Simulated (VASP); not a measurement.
# HfMoC2 in VASP: a series of runs

The runs below take HfMoC2 through single point, relaxation of cell and atoms, with PBE.

All numbers are computed with VASP 6.6.1; they aren't measurements. Logs are shortened: lines on timing, memory, paths and dates and some standing lists are left out, and cuts for length are marked.

## 1. The cell of the first run

The structure is trigonal, space group R-3m (No. 166). Conventional cell: a = 3.171 Å, b = 3.171 Å, c = 15.629 Å, α = 90.00°, β = 90.00°, γ = 120.00°. Hf (site symmetry -3m) has 6 C at 2.28 Å within 3.0 Å. Mo (site symmetry -3m) has 6 C at 2.22 Å within 2.9 Å. C (site symmetry 3m) has 3 Mo at 2.22 Å and 3 Hf at 2.28 Å within 2.9 Å.

## 2. Single point, PBE

Contents of INCAR:

```
SYSTEM = HfMoC2
  ALGO = Normal
  EDIFF = 1E-6
  ENCUT = 520
  GGA = PE
  ISIF = 2
  ISMEAR = 0
  LASPH = .TRUE.
  LCHARG = .FALSE.
  LREAL = .FALSE.
  LWAVE = .FALSE.
  NBANDS = 24
  NELM = 60
  PREC = Accurate
  SIGMA = 0.1
```

Contents of KPOINTS:

```
k-points
0
G
  6 6 6
  0 0 0
```

Contents of POSCAR:

```
HfMoC2
1.0
    1.5855414972      0.9154128102      5.2097734693
   -1.5855414972      0.9154128102      5.2097734693
    0.0000000000     -1.8308256205      5.2097734693
Hf Mo C
1 1 2
Direct
    0.0000000000      0.0000000000      0.0000000000
    0.5000000000      0.5000000000      0.5000000000
    0.2464935904      0.2464935904      0.2464935904
    0.7535064096      0.7535064096      0.7535064096
```

Potentials or basis: VASP PAW PBE potentials, release 64 (Hf_pv, Mo_sv, C).

Launch:

```console
cat potpaw_PBE.64/Hf_pv/POTCAR potpaw_PBE.64/Mo_sv/POTCAR potpaw_PBE.64/C/POTCAR > POTCAR
mpirun -np 1 vasp_std > vasp.out
```

OUTCAR:

```text
SYSTEM = HfMoC2
   EDIFF = 1E-6
   ENCUT = 520
   GGA = PE
   ISIF = 2
   ISMEAR = 0
   LASPH = .TRUE.
   LREAL = .FALSE.
   NELM = 60
   PREC = Accurate

 ion  position               nearest neighbor table
   1  0.000  0.000  0.000-   4 2.28   4 2.28   3 2.28   3 2.28   4 2.28   3 2.28   2 3.18   2 3.18
                             2 3.18   2 3.18   2 3.18   2 3.18
   2  0.500  0.500  0.500-   3 2.22   3 2.22   4 2.22   4 2.22   3 2.22   4 2.22   1 3.18   1 3.18
                             1 3.18   1 3.18   1 3.18   1 3.18
   3  0.246  0.246  0.246-   2 2.22   2 2.22   2 2.22   1 2.28   1 2.28   1 2.28
   4  0.754  0.754  0.754-   2 2.22   2 2.22   2 2.22   1 2.28   1 2.28   1 2.28

  LATTYP: Found a trigonal (rhomboedric) cell.
 ALAT       =     5.5221066681
 COS(alpha) =     0.8351170919

  Lattice vectors:

 A1 = (   1.5855414972,   0.9154128102,   5.2097734693)
 A2 = (  -1.5855414972,   0.9154128102,   5.2097734693)
 A3 = (   0.0000000000,  -1.8308256205,   5.2097734693)

Analysis of symmetry for initial positions (statically):
=====================================================================
 Subroutine PRICEL returns:
 Original cell was already a primitive cell.

 Routine SETGRP: Setting up the symmetry group for a
 trigonal (rhombohedral) supercell.

 Subroutine GETGRP returns: Found 12 space group operations
 (whereof 12 operations were pure point group operations)
 out of a pool of 12 trial point group operations.

The static configuration has the point symmetry D_3d.

Analysis of symmetry for dynamics (positions and initial velocities):
=====================================================================
 Subroutine PRICEL returns:
 Original cell was already a primitive cell.

 Routine SETGRP: Setting up the symmetry group for a
 trigonal (rhombohedral) supercell.

 Subroutine GETGRP returns: Found 12 space group operations
 (whereof 12 operations were pure point group operations)
 out of a pool of 12 trial point group operations.

The dynamic configuration has the point symmetry D_3d.

 Subroutine INISYM returns: Found 12 space group operations
 (whereof 12 operations are pure point group operations),
 and found     1 'primitive' translations

----------------------------------------------------------------------------------------

                                     Primitive cell

  volume of cell :      45.3696

  direct lattice vectors                    reciprocal lattice vectors
     1.585541497  0.915412810  5.209773469     0.315349678  0.182067221  0.063982309
    -1.585541497  0.915412810  5.209773469    -0.315349678  0.182067221  0.063982309
     0.000000000 -1.830825620  5.209773469     0.000000000 -0.364134443  0.063982308

  length of vectors
     5.522106668  5.522106668  5.522106668     0.369712899  0.369712899  0.369712899

  position of ions in fractional coordinates (direct lattice)
     0.000000000  0.000000000  0.000000000
     0.500000000  0.500000000  0.500000000
     0.246493590  0.246493590  0.246493590
     0.753506410  0.753506410  0.753506410

  ion indices of the primitive-cell ions
   primitive index   ion index
                 1           1
                 2           2
                 3           3
                 4           4

----------------------------------------------------------------------------------------

 KPOINTS: k-points

Automatic generation of k-mesh.
 Grid dimensions read from file:
 generate k-points for:    6    6    6

 Generating k-lattice:

  Cartesian coordinates                     Fractional coordinates (reciprocal lattice)
     0.052558280  0.030344537  0.010663718     0.166666667  0.000000000  0.000000000
    -0.052558280  0.030344537  0.010663718     0.000000000  0.166666667  0.000000000
     0.000000000 -0.060689074  0.010663718     0.000000000  0.000000000  0.166666667

  Length of vectors
     0.061618817  0.061618817  0.061618817

  Shift w.r.t. Gamma in fractional coordinates (k-lattice)
     0.000000000  0.000000000  0.000000000

 Subroutine IBZKPT returns following result:
 ===========================================

 Found     32 irreducible k-points:

 Following reciprocal coordinates:
            Coordinates               Weight
  0.000000  0.000000  0.000000      1.000000
  0.166667  0.000000 -0.000000      6.000000
  0.333333 -0.000000  0.000000      6.000000
  0.500000 -0.000000 -0.000000      3.000000
  0.166667  0.166667 -0.000000      6.000000
  0.333333  0.166667  0.000000     12.000000
[... 16 lines left out ...]
  0.500000  0.500000  0.166667      6.000000
 -0.333333  0.500000  0.166667     12.000000
 [... further k-points ...]
   k-points           NKPTS =     32   k-points in BZ     NKDIM =     32   number of bands    NBANDS=     24
   number of dos      NEDOS =    301   number of ions     NIONS =      4
   total plane-waves  NPLWV =  74088
   dimension x,y,z NGX =    42 NGY =   42 NGZ =   42
   dimension x,y,z NGXF=    84 NGYF=   84 NGZF=   84
[... 42 lines left out ...]
   LEPSILON=     F    determine dielectric tensor
   LRPA    =     F    only Hartree local field effects (RPA)
 non-spin polarized calculation
 Gauss-broadening in eV      SIGMA  =   0.10
  energy-cutoff  :      520.00
  volume of cell :       45.37
 maximum number of plane-waves:      1234
 NGX is ok and might be reduce to    42
   NGX = 21   NGY = 21   NGZ = 21

 number of electron      32.0000001 magnetization

 Free energy of the ion-electron system (eV)
  ---------------------------------------------------
  ext. energy  EPLUGINS =         0.00000000
  ---------------------------------------------------
  free energy    TOTEN  =       -41.12782214 eV

  energy without entropy =      -41.12184317  energy(sigma->0) =      -41.12483265

 E-fermi :   9.6026     XC(G=0): -12.9468

 val. band max:        9.5615826512   @ k =   0.0000   0.0000   0.0000
 cond. band min:       9.6205945964   @ k =   0.5000   0.3333   0.3333
 fundamental gap:      0.0590119453
 Fermi energy:         9.6025738930

 k-point     1 :       0.0000    0.0000    0.0000
  band No.  band energies     occupation
      1     -52.3930      2.00000
      2     -26.4575      2.00000
      3     -26.3360      2.00000
      4     -26.3360      2.00000
      5     -21.1292      2.00000
      6     -20.6557      2.00000
[... 16 lines left out ...]
     23      13.6266      0.00000
     24      15.5753      0.00000

 k-point     2 :       0.1667    0.0000   -0.0000
  band No.  band energies     occupation
      1     -52.3831      2.00000
      2     -26.4376      2.00000
      3     -26.4338      2.00000
      4     -26.3587      2.00000
      5     -21.1014      2.00000
      6     -20.8464      2.00000
[... 16 lines left out ...]
     23      13.8012      0.00000
     24      17.0512      0.00000

 k-point     3 :       0.3333   -0.0000    0.0000
  band No.  band energies     occupation
      1     -52.3633      2.00000
      2     -26.6286      2.00000
      3     -26.4038      2.00000
      4     -26.3941      2.00000
      5     -21.2087      2.00000
      6     -21.0437      2.00000
[... 16 lines left out ...]
     23      14.6782      0.00000
     24      17.4662      0.00000

 k-point     4 :       0.5000   -0.0000   -0.0000
  band No.  band energies     occupation
      1     -52.3534      2.00000
      2     -26.7233      2.00000
      3     -26.4262      2.00000
      4     -26.3729      2.00000
      5     -21.3807      2.00000
      6     -21.0148      2.00000
[... 16 lines left out ...]
     23      15.5311      0.00000
     24      16.9734      0.00000

 k-point     5 :       0.1667    0.1667   -0.0000
  band No.  band energies     occupation
      1     -52.3831      2.00000
      2     -26.4359      2.00000
      3     -26.4351      2.00000
      4     -26.3588      2.00000
      5     -21.1029      2.00000
      6     -20.8457      2.00000
[... 451 lines left out ...]
 k-point    22 :      -0.1667    0.3333    0.1667
  band No.  band energies     occupation
      1     -52.3534      2.00000
      2     -26.6753      2.00000
      3     -26.4783      2.00000
      4     -26.3762      2.00000
      5     -21.2859      2.00000
      6     -21.0079      2.00000
[... 16 lines left out ...]
     23      15.5526      0.00000
     24      16.8488      0.00000

 k-point    23 :       0.5000    0.5000    0.1667
  band No.  band energies     occupation
      1     -52.3633      2.00000
      2     -26.6317      2.00000
      3     -26.4043      2.00000
      4     -26.3948      2.00000
      5     -21.2003      2.00000
      6     -21.0417      2.00000
[... 16 lines left out ...]
     23      15.3392      0.00000
     24      17.7961      0.00000

 k-point    24 :      -0.3333    0.5000    0.1667
  band No.  band energies     occupation
      1     -52.3534      2.00000
      2     -26.6773      2.00000
      3     -26.4782      2.00000
      4     -26.3765      2.00000
      5     -21.2803      2.00000
      6     -21.0064      2.00000
[... 16 lines left out ...]
     23      15.5280      0.00000
     24      17.3746      0.00000

 [... further k-points ...]
[... 5 lines left out ...]
  --------------------------------------------------------------------------------------
  -------------------------------------------------------------------------------------
  Total       -0.1479758     -0.1479758     -0.1194226      0.0000000      0.0000000      0.0000000
  in kB       -5.2256068     -5.2256068     -4.2172783      0.0000000      0.0000000      0.0000000
  external PRESSURE =      -4.8894973 kB  Pullay stress =       0.0000000 kB

 VOLUME and BASIS-vectors are now :
 -----------------------------------------------------------------------------
  energy-cutoff  :      520.00
  volume of cell :       45.37
      direct lattice vectors                 reciprocal lattice vectors
     1.585541497  0.915412810  5.209773469     0.315349678  0.182067221  0.063982309
    -1.585541497  0.915412810  5.209773469    -0.315349678  0.182067221  0.063982309
     0.000000000 -1.830825620  5.209773469     0.000000000 -0.364134443  0.063982308

 POSITION                                       TOTAL-FORCE (eV/Angst)
 -----------------------------------------------------------------------------------
      0.00000      0.00000      0.00000         0.000000      0.000000      0.000000
      0.00000     -0.00000      7.81466         0.000000      0.000000      0.000000
      0.00000     -0.00000      3.85253         0.000000     -0.000000      0.023220
      0.00000     -0.00000     11.77679         0.000000      0.000000     -0.023220
 -----------------------------------------------------------------------------------
    total drift:                               -0.000000     -0.000000      0.000000

  FREE ENERGIE OF THE ION-ELECTRON SYSTEM (eV)
  ---------------------------------------------------
  free  energy   TOTEN  =       -41.1278221381 eV

  energy  without entropy=      -41.1218431671  energy(sigma->0) =      -41.12483265
```

It took 100 s on 1 thread of AMD EPYC 7R43 (Zen 3), shared host; peak memory 0.24 GiB.

What came out:

- Free energy: -41.1278 eV
- Pressure: -0.5 GPa
- Largest force: 0.023 eV/Å
- Band gap on the k mesh: zero (band 16 reaches 9.80 eV, above the bottom of band 17 at 8.64 eV)

Forces on the atoms (eV/Å):
```
Hf   0.000  0.000  0.000
Mo   0.000  0.000  0.000
C    0.000  0.000  0.023
C    0.000  0.000 -0.023
```

Levels at points of the mesh, in eV from the Fermi level:
```tsv
k point	band 12	band 13	band 14	band 15	band 16	band 17	band 18	band 19	band 20	band 21
(0.00, 0.00, 0.00)	-5.02	-1.38	-1.38	-1.15	-0.07	-0.04	-0.04	0.79	0.79	3.41
(0.50, 0.00, 0.00)	-4.44	-4.19	-4.07	-3.04	-0.75	0.67	0.93	1.91	4.85	5.66
(0.50, 0.50, 0.00)	-4.94	-3.91	-3.81	-1.25	-1.25	0.87	1.53	2.54	3.06	5.61
(0.50, 0.50, 0.50)	-4.35	-4.25	-2.74	-2.74	-0.85	-0.85	0.84	2.02	2.32	2.32
```

Caveat: the k points lie up to 0.39 Å⁻¹ apart; spin-orbit coupling is left out, which moves the levels of the heavy elements.

## 3. Single point, PBE

Contents of INCAR:

```
  PREC = Accurate
  ENCUT = 520
  EDIFF = 1E-6
  ISMEAR = 0
  SIGMA = 0.1
  LREAL = False
  LASPH = True
  NELM = 60
  ALGO = Normal
  ISIF = 2
  LWAVE = False
  LCHARG = True
  GGA = PE
  LELF = True
  LVHAR = True
  NBANDS = 24
```

Contents of KPOINTS:

```
regular mesh
0
Gamma
  6 4 4
```

Contents of POSCAR:

```
HfMoC2
1.0
    3.1134755382      0.4256385310     -0.4101532944
    1.2219077460      2.9352238977      0.0119407556
    0.5010718172      1.4891256324      5.2872867456
Hf Mo C
1 1 2
Direct
    0.0000000000      0.0000000000      0.0000000000
    0.5000000000      0.0000000000      0.5000000000
    0.2454703923      0.5082311415      0.7382651947
    0.7545296077      0.4917688585      0.2617348053
```

Potentials or basis: VASP PAW PBE potentials, release 64 (Hf_pv, Mo_sv, C).

Launch:

```console
cat potpaw_PBE.64/Hf_pv/POTCAR potpaw_PBE.64/Mo_sv/POTCAR potpaw_PBE.64/C/POTCAR > POTCAR
mpirun -np 1 vasp_std > vasp.out
```

Run time: 61 s. Hardware: 1 thread of AMD EPYC 7R43 (Zen 3), shared host; peak memory 0.16 GiB.

Results (log left out):

```yaml
Free_energy: -41.0765 eV
Pressure: -0.2 GPa
Largest_force: 0.044 eV/Å
Band_gap_on_the_k_mesh: zero (band 16 reaches 9.97 eV, above the bottom of band 17 at 8.58 eV)
```

Forces on the atoms (eV/Å):
```
Hf   0.000  0.000  0.000
Mo   0.000  0.000  0.000
C    0.000  0.001  0.044
C    0.000 -0.001 -0.044
```

Stress tensor (GPa, compression positive):
```
-0.03  0.04 -0.06
 0.04 -0.29  0.00
-0.06  0.00 -0.22
```

Levels at points of the mesh, in eV from the Fermi level:
```
           k point  band 12  band 13  band 14  band 15  band 16  band 17  band 18  band 19  band 20  band 21
(0.00, 0.00, 0.00)    -4.98    -1.37    -1.34    -1.08    -0.02    -0.01     0.01     0.83     0.86     3.41
(0.50, 0.00, 0.00)    -4.39    -4.16    -4.06    -3.03    -0.68     0.70     0.96     1.94     4.93     5.66
(0.00, 0.50, 0.00)    -4.89    -3.88    -3.76    -1.21    -1.21     0.88     1.56     2.61     3.09     5.63
(0.50, 0.50, 0.00)    -4.40    -4.16    -4.04    -2.99    -0.67     0.69     0.95     1.93     4.94     5.64
(0.00, 0.00, 0.50)    -4.33    -4.20    -2.71    -2.67    -0.82    -0.80     0.91     2.02     2.29     2.36
(0.50, 0.00, 0.50)    -4.93    -3.87    -3.77    -1.24    -1.19     0.90     1.56     2.60     3.13     5.63
(0.00, 0.50, 0.50)    -4.40    -4.15    -4.03    -2.98    -0.67     0.68     0.95     1.93     4.94     5.64
(0.50, 0.50, 0.50)    -4.90    -3.88    -3.77    -1.21    -1.20     0.88     1.56     2.60     3.10     5.63
```

Caveat: the k points lie up to 0.61 Å⁻¹ apart; spin-orbit coupling is left out, which moves the levels of the heavy elements.

## 4. Relaxation of cell and atoms, PBE

Contents of INCAR:

```
SYSTEM = HfMoC2
  PREC = Accurate
  ENCUT = 600
  EDIFF = 1E-6
  ISMEAR = 0
  SIGMA = 0.1
  LREAL = .False.
  LASPH = .True.
  NELM = 100
  ALGO = Normal
  ISIF = 3
  LWAVE = .False.
  LCHARG = .False.
  GGA = PE
  IBRION = 2
  NSW = 90
  EDIFFG = -0.04
```

Contents of KPOINTS:

```
regular mesh
0
Gamma
  6 6 6
  0 0 0
```

Contents of POSCAR:

```
HfMoC2
1.0
    1.5875655260      0.9165813838      5.2035731259
   -1.5875655260      0.9165813838      5.2035731259
    0.0000000000     -1.8331627676      5.2035731259
Hf Mo C
1 1 2
Direct
    0.0000000000      0.0000000000      0.0000000000
    0.5000000000      0.5000000000      0.5000000000
    0.2460883982      0.2460883982      0.2460883982
    0.7539116018      0.7539116018      0.7539116018
```

Launch:

```console
cat potpaw_PBE.64/Hf_pv/POTCAR potpaw_PBE.64/Mo_sv/POTCAR potpaw_PBE.64/C/POTCAR > POTCAR
mpirun -np 1 vasp_std > vasp.out
```

Run time: 4.9 min. Hardware: 1 thread of AMD EPYC 7R43 (Zen 3), shared host; peak memory 0.35 GiB.

The run converged. Its results:

```
Free energy                            : -41.1298 eV
Relaxed volume                         : 11.33 Å³/atom
Relaxed cell                           : a = 5.523 Å, b = 5.523 Å, c = 5.523 Å, α = 33.34°, β = 33.34°, γ = 33.34°
Space group after relaxing (to 0.05 Å) : R-3m (No. 166)
Energy gained by relaxing              : 0.5 meV/atom
Ionic steps                            : 4
Pressure after relaxing                : -0.2 GPa
Largest force after relaxing           : 0.033 eV/Å
Band gap on the k mesh                 : zero (band 16 reaches 9.83 eV, above the bottom of band 17 at 8.66 eV)
```

Forces in eV/Å, atoms in the order of the input:
```
Hf   0.000  0.000  0.000
Mo   0.000  0.000  0.000
C    0.000  0.000 -0.033
C    0.000  0.000  0.033
```

Stress tensor (GPa, compression positive):
```
-0.10  0.00  0.00
 0.00 -0.10  0.00
 0.00  0.00 -0.45
```

Step by step:
| step | energy change (eV) | largest force (eV/Å) | pressure (GPa) | volume (Å³) |
| --- | --- | --- | --- | --- |
| 1 | 0.0000 | 0.1613 | -1.01 | 45.43 |
| 2 | 0.0000 | 0.0106 | 1.98 | 44.96 |
| 3 | -0.0015 | 0.0764 | 0.51 | 45.20 |
| 4 | -0.0019 | 0.0335 | -0.22 | 45.31 |

Final structure:
```
Hf Mo C
1.0
     1.58419    0.91464    5.21145
    -1.58419    0.91464    5.21145
     0.00000   -1.82927    5.21145
Hf Mo C
1 1 2
Direct
  0.00000 0.00000 0.00000
  0.50000 0.50000 0.50000
  0.24666 0.24666 0.24666
  0.75334 0.75334 0.75334
```

Levels at points of the mesh, in eV from the Fermi level:
| k point | band 13 | band 14 | band 15 | band 16 | band 17 | band 18 | band 19 | band 20 |
| --- | --- | --- | --- | --- | --- | --- | --- | --- |
| (0.00, 0.00, 0.00) | -1.38 | -1.38 | -1.16 | -0.07 | -0.04 | -0.04 | 0.79 | 0.79 |
| (0.50, 0.00, 0.00) | -4.20 | -4.06 | -3.04 | -0.76 | 0.67 | 0.94 | 1.93 | 4.85 |
| (0.50, 0.50, 0.00) | -3.91 | -3.82 | -1.25 | -1.25 | 0.88 | 1.54 | 2.54 | 3.06 |
| (0.50, 0.50, 0.50) | -4.27 | -2.74 | -2.74 | -0.85 | -0.85 | 0.83 | 2.04 | 2.33 |

Caveat: the k points lie up to 0.39 Å⁻¹ apart in the final cell; spin-orbit coupling is left out, which moves the levels of the heavy elements.

## 5. The runs side by side

```csv
task,cell,k mesh,cutoff (eV),gap on the mesh (eV),pressure (GPa),largest force (eV/Å)
single point,"a = 5.522 Å, angles 33.4°, 4 atoms",6 × 6 × 6,520,none,-0.5,0.02
single point,"a = 3.169, b = 3.179, c = 5.516 Å, angles 73.3, 89.9, 59.9°, 4 atoms",6 × 4 × 4,520,none,-0.2,0.04
relaxation of cell and atoms,"relaxed from a = 5.517 Å, angles 33.4°, 4 atoms",6 × 6 × 6,600,none,-0.2,0.03
```

Alike in all rows: level PBE; potentials or basis VASP PAW PBE potentials, release 64 (Hf_pv, Mo_sv, C); no spin polarisation; smearing gaussian 0.1 eV.

Caveats: all runs use coarse meshes; spin-orbit coupling is left out, which moves the levels of the heavy elements.

Total energies depend on the potentials used, so only differences within one code and one set of settings carry meaning.
